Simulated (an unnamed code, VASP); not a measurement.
**Al2Cu: VASP beside the unnamed code**

File INCAR:

```
SYSTEM = Al2Cu
  PREC = Accurate
  ENCUT = 520
  EDIFF = 1E-6
  ISMEAR = 0
  SIGMA = 0.15
  LREAL = .False.
  LASPH = .True.
  NELM = 100
  ALGO = Fast
  ISIF = 2
  LWAVE = .False.
  LCHARG = .False.
  GGA = PE
  NBANDS = 26
```

KPOINTS

```
Automatic mesh
0
Gamma
  10 10 10
  0 0 0
```

Contents of POSCAR:

```
Al2Cu
1.0
   -3.1169500000      3.1169500000      2.4657000000
    3.1169500000     -3.1169500000      2.4657000000
    3.1169500000      3.1169500000     -2.4657000000
Al Cu
4 2
Direct
    0.1587211657      0.6587211657      0.8174423314
    0.6587211657      0.8412788343      0.5000000000
    0.8412788343      0.3412788343      0.1825576686
    0.3412788343      0.1587211657      0.5000000000
    0.7500000000      0.7500000000      0.0000000000
    0.2500000000      0.2500000000      0.0000000000
```

Input for the unnamed code:

```yaml
crystal:
  lattice:
    - [-3.11695, 3.11695, 2.4657]
    - [3.11695, -3.11695, 2.4657]
    - [3.11695, 3.11695, -2.4657]
  atoms:
    - { symbol: Al, position: [0.1587211657, 0.6587211657, 0.8174423314] }
    - { symbol: Al, position: [0.6587211657, 0.8412788343, 0.5] }
    - { symbol: Al, position: [0.8412788343, 0.3412788343, 0.1825576686] }
    - { symbol: Al, position: [0.3412788343, 0.1587211657, 0.5] }
    - { symbol: Cu, position: [0.75, 0.75, 0.0] }
    - { symbol: Cu, position: [0.25, 0.25, 0.0] }
basis:
  ecutwfc: 520.0
kpoints:
  mp_grid: { grid: [10, 10, 10] }
hamiltonian:
  xc: pbe
  pseudopotentials: { kind: paw, paw: { folder: soft_1 } }
scf:
  occupations: { method: gaussian, width: 0.15 }
output:
  forces: true
  stress: true
  eigenvalues: true
```

Alike in both runs: task single point; functional PBE; k mesh 10 × 10 × 10; occupations gaussian, width 0.15 eV; no spin polarisation.

|  | VASP | unnamed code |
| --- | --- | --- |
| version | VASP 6.6.1 | unnamed code |
| potentials or method | VASP PAW PBE potentials, release 64 (Al, Cu) | scalar-relativistic, plane waves, PAW |
| plane-wave cutoff (eV) | 520 | 520 |
| valence electrons in the cell | 34 | 50 |

The unnamed code gave:

* gap on the k mesh at the Fermi level (eV): none
* pressure (GPa): -5.9
* traceless stress, the component that is largest in VASP (GPa): 1.43
* rms of the force components (eV/Å): 0.006

**Question.** Which values does VASP return?

**Answer.** gap on the k mesh at the Fermi level (eV): none; pressure (GPa): -5.7; traceless stress, the component that is largest in VASP (GPa): 1.46; rms of the force components (eV/Å): 0.008.

Atom by atom the forces differ by 0.002 eV/Å (rms over components). A gap of «none» marks a metal or a gap that the smearing closes. VASP's potentials hold 34 valence electrons a cell and the unnamed code's 50, so a difference there can come from the potentials and not from the codes.

Time and hardware:

- unnamed code: 3.9 s of wall time on 4 threads of an Intel Xeon 6975P-C (Granite Rapids), started by `dft run input.yaml --threads 4 --pin off --max-ram 8192MiB --backend cpu --events-out ev --progress --plain --runs-dir out`.

Each run was timed once on a shared host, so it is rough. A run may also have computed things that aren't shown. The unnamed code was a development build. These times show the scale of the cost.
